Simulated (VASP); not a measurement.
# Te2Mo in VASP: single point with r2SCAN

Aim: the single point of Te2Mo with r2SCAN.

Program: VASP 6.6.1. These are calculated values, not measurements. Logs are shortened: lines on timing, memory, paths and dates and some standing lists are left out, and cuts for length are marked.

### Step 1. The cell of the first run

The cell holds a sheet with vacuum, 3 atoms: a = 3.561 Å, b = 3.561 Å, c = 31.040 Å, α = 90.00°, β = 90.00°, γ = 120.00°.

### Step 2. Single point, r2SCAN

The input, POSCAR:

```
Te2Mo
1.0
    3.5611208427      0.0000000000      0.0000000000
   -1.7805604213      3.0840211157      0.0000000000
    0.0000000000      0.0000000000     31.0400000020
Te Mo
2 1
Direct
    0.6666666667      0.3333333333      0.2261924713
    0.6666666667      0.3333333333      0.3414621679
    0.3333333333      0.6666666667      0.2838273196
```

The input, INCAR.step1:

```
SYSTEM = Te2Mo
ALGO = Normal ; DIPOL = 0.5 0.5 0.284
EDIFF = 1E-5 ; ENCUT = 440
GGA = PE ; GGA_COMPAT = .False.
IDIPOL = 3 ; ISMEAR = 0
LASPH = .True. ; LCHARG = .False.
LDIPOL = .True. ; LREAL = .False.
LWAVE = .True. ; NBANDS = 20
NELM = 120 ; NELMDL = -8
PREC = Accurate ; SIGMA = 0.03
```

The input, INCAR.step2:

```
SYSTEM = Te2Mo
ALGO = Normal ; DIPOL = 0.5 0.5 0.284
EDIFF = 1E-6 ; ENCUT = 440
GGA_COMPAT = .False. ; IDIPOL = 3
ISIF = 2 ; ISMEAR = 0
ISTART = 1 ; LASPH = .True.
LCHARG = .False. ; LDIPOL = .True.
LMIXTAU = .True. ; LREAL = .False.
LWAVE = .False. ; METAGGA = R2SCAN
NBANDS = 20 ; NELM = 120
PREC = Accurate ; SIGMA = 0.03
```

The input, KPOINTS:

```
k-points
0
Gamma
  12 12 1
  0 0 0
```

Potentials or basis: VASP PAW PBE potentials, release 64 (Te, Mo_sv).

The run is started by

```sh
$ cat potpaw_PBE.64/Te/POTCAR potpaw_PBE.64/Mo_sv/POTCAR > POTCAR
$ cp INCAR.step1 INCAR
$ mpirun -np 1 vasp_std > vasp.out
$ cp INCAR.step2 INCAR
$ mpirun -np 1 vasp_std > vasp.out
```

OUTCAR:

```text
SYSTEM = Te2Mo
   EDIFF = 1E-6
   ENCUT = 440
   ISIF = 2
   ISMEAR = 0
   ISTART = 1
   LASPH = .True.
   LREAL = .False.
   METAGGA = R2SCAN
   NELM = 120
   PREC = Accurate

 ion  position               nearest neighbor table
   1  0.667  0.333  0.226-   3 2.73   3 2.73   3 2.73   2 3.58
   2  0.667  0.333  0.341-   3 2.73   3 2.73   3 2.73   1 3.58
   3  0.333  0.667  0.284-   1 2.73   2 2.73   1 2.73   2 2.73   1 2.73   2 2.73

  LATTYP: Found a hexagonal cell.
 ALAT       =     3.5611208427
 C/A-ratio  =     8.7163568363

  Lattice vectors:

 A1 = (   3.5611208427,   0.0000000000,   0.0000000000)
 A2 = (  -1.7805604213,   3.0840211157,   0.0000000000)
 A3 = (   0.0000000000,   0.0000000000,  31.0400000020)

Analysis of symmetry for initial positions (statically):
=====================================================================
 Subroutine PRICEL returns:
 Original cell was already a primitive cell.

 Routine SETGRP: Setting up the symmetry group for a
 hexagonal supercell.

 Subroutine GETGRP returns: Found 12 space group operations
 (whereof  6 operations were pure point group operations)
 out of a pool of 24 trial point group operations.

The static configuration has the point symmetry C_3v.
 The point group associated with its full space group is D_3h.

Analysis of symmetry for dynamics (positions and initial velocities):
=====================================================================
 Subroutine PRICEL returns:
 Original cell was already a primitive cell.

 Routine SETGRP: Setting up the symmetry group for a
 hexagonal supercell.

 Subroutine GETGRP returns: Found 12 space group operations
 (whereof  6 operations were pure point group operations)
 out of a pool of 24 trial point group operations.

The dynamic configuration has the point symmetry C_3v.
 The point group associated with its full space group is D_3h.

 Subroutine INISYM returns: Found 12 space group operations
 (whereof  6 operations are pure point group operations),
 and found     1 'primitive' translations

----------------------------------------------------------------------------------------

                                     Primitive cell

  volume of cell :     340.8990

  direct lattice vectors                    reciprocal lattice vectors
     3.561120843  0.000000000  0.000000000     0.280810465  0.162125998  0.000000000
    -1.780560421  3.084021116  0.000000000     0.000000000  0.324251995  0.000000000
     0.000000000  0.000000000 31.040000002     0.000000000  0.000000000  0.032216495

  length of vectors
[... 86 lines left out ...]
   POTIM  = 0.5000    time-step for ionic-motion
   TEBEG  =    0.0;   TEEND  =   0.0 temperature during run
   PSTRESS=    0.0 pullay stress
   NELECT =      26.0000    total number of electrons
   NUPDOWN=      -1.0000    fix difference up-down
   EMIN   =  10.00;   EMAX   =-10.00  energy-range for DOS
   EFERMI =   0.00;   METHOD = LEGACY
   ISMEAR =     0;   SIGMA  =   0.03  broadening in eV -4-tet -1-fermi 0-gaus
   EFERMI_NEDOS =   21; number of points for ismear=-14 and -15
   IALGO  =     38    algorithm
   IMIX   =      4    mixing-type and parameters
     AMIX     =   0.40;   BMIX     =  1.00
     AMIX_MAG =   1.60;   BMIX_MAG =  1.00
  volume/ion in A,a.u.               =     113.63       766.83
  Fermi-wavevector in a.u.,A,eV,Ry     =   0.694263  1.311967  6.558023  0.482001
  Thomas-Fermi vector in A             =   1.776707
   LORBIT       =      0    0 simple, 1 ext, 2 COOP (PROOUT), +10 PAW based schemes
   METAGGA = R2SCAN    functional components
   LHFCALC =     F    Hartree Fock is set to
   AEXX    =    0.0000 exact exchange contribution
   IVDW    =     0    specifies the selected vdW correction
   LEPSILON=     F    determine dielectric tensor
   LRPA    =     F    only Hartree local field effects (RPA)
 non-spin polarized calculation
 Gauss-broadening in eV      SIGMA  =   0.03
  energy-cutoff  :      440.00
  volume of cell :      340.90
 maximum number of plane-waves:      7200
   NGX = 13   NGY = 13   NGZ =107

 dipolmoment           0.000000      0.000000      0.000002 electrons x Angstroem

 number of electron      25.9999996 magnetization

 dipolmoment           0.000000      0.000000     -0.000001 electrons x Angstroem

 Free energy of the ion-electron system (eV)
  ---------------------------------------------------
  ext. energy  EPLUGINS =         0.00000000
  ---------------------------------------------------
  free energy    TOTEN  =       -77.76886594 eV

  energy without entropy =      -77.76886594  energy(sigma->0) =      -77.76886594

 E-fermi :  -1.8783     XC(G=0):  -2.7006

 val. band max:       -2.2172376990   @ k =   0.3333   0.3333   0.0000
 cond. band min:      -1.0945029372   @ k =   0.3333   0.3333   0.0000
 fundamental gap:      1.1227347619
 Fermi energy:        -1.8782548247

 k-point     1 :       0.0000    0.0000    0.0000
  band No.  band energies     occupation
      1     -64.8536      2.00000
      2     -38.2739      2.00000
      3     -38.1848      2.00000
      4     -38.1848      2.00000
      5     -15.3223      2.00000
      6     -14.2602      2.00000
[... 426 lines left out ...]
     19       3.3761      0.00000
     20       5.6840      0.00000

------------------------ aborting loop because EDIFF is reached ----------------------------------------

 vacuum level on the upper side and lower side of the slab       (xc-potential included)        -0.006        -0.007

  FORCE on cell =-STRESS in cart. coord.  units (eV):
  Direction    XX          YY          ZZ          XY          YZ          ZX
  --------------------------------------------------------------------------------------
  -------------------------------------------------------------------------------------
  Total        0.0147951      0.0147951      0.0594078      0.0000000     -0.0000000      0.0000000
  in kB        0.0695349      0.0695349      0.2792085      0.0000000     -0.0000000      0.0000000
  external PRESSURE =       0.1394261 kB  Pullay stress =       0.0000000 kB

 VOLUME and BASIS-vectors are now :
 -----------------------------------------------------------------------------
  energy-cutoff  :      440.00
  volume of cell :      340.90
      direct lattice vectors                 reciprocal lattice vectors
     3.561120843  0.000000000  0.000000000     0.280810465  0.162125998  0.000000000
    -1.780560421  3.084021116  0.000000000     0.000000000  0.324251995  0.000000000
     0.000000000  0.000000000 31.040000002     0.000000000  0.000000000  0.032216495

 POSITION                                       TOTAL-FORCE (eV/Angst)
 -----------------------------------------------------------------------------------
      1.78056      1.02801      7.02101         0.000000      0.000000     -0.028478
      1.78056      1.02801     10.59899         0.000000      0.000000      0.028478
     -0.00000      2.05601      8.81000        -0.000000     -0.000000      0.000000
 -----------------------------------------------------------------------------------
    total drift:                                0.000001     -0.000001     -0.000032

  FREE ENERGIE OF THE ION-ELECTRON SYSTEM (eV)
  ---------------------------------------------------
  free  energy   TOTEN  =       -77.7688659404 eV

  energy  without entropy=      -77.7688659404  energy(sigma->0) =      -77.76886594

 vacuum level on the upper side and lower side of the slab         2.844         2.844
```

Run time: 8.3 min. Hardware: 1 thread of Intel Xeon (Emerald Rapids), shared host; peak memory 0.45 GiB.

Results:

* Free energy: -77.7689 eV
* Largest force: 0.028 eV/Å
* Band gap on the k mesh: 1.12 eV

Forces in eV/Å, atoms in the order of the input:
```
Te   0.000  0.000 -0.028
Te   0.000  0.000  0.028
Mo   0.000  0.000  0.000
```

Levels at points of the mesh, in eV from the valence-band top:
| k point | band 11 | band 12 | band 13 | band 14 | band 15 | band 16 |
| --- | --- | --- | --- | --- | --- | --- |
| (0.00, 0.00, 0.00) | -1.02 | -1.02 | -0.40 | 3.17 | 3.17 | 3.48 |
| (0.50, 0.00, 0.00) | -1.70 | -0.75 | -0.47 | 1.47 | 1.85 | 3.55 |

Caveat: the PAW data sets were made with another functional, which shifts forces and pressure a little; spin-orbit coupling is left out, which moves the levels of the heavy elements.
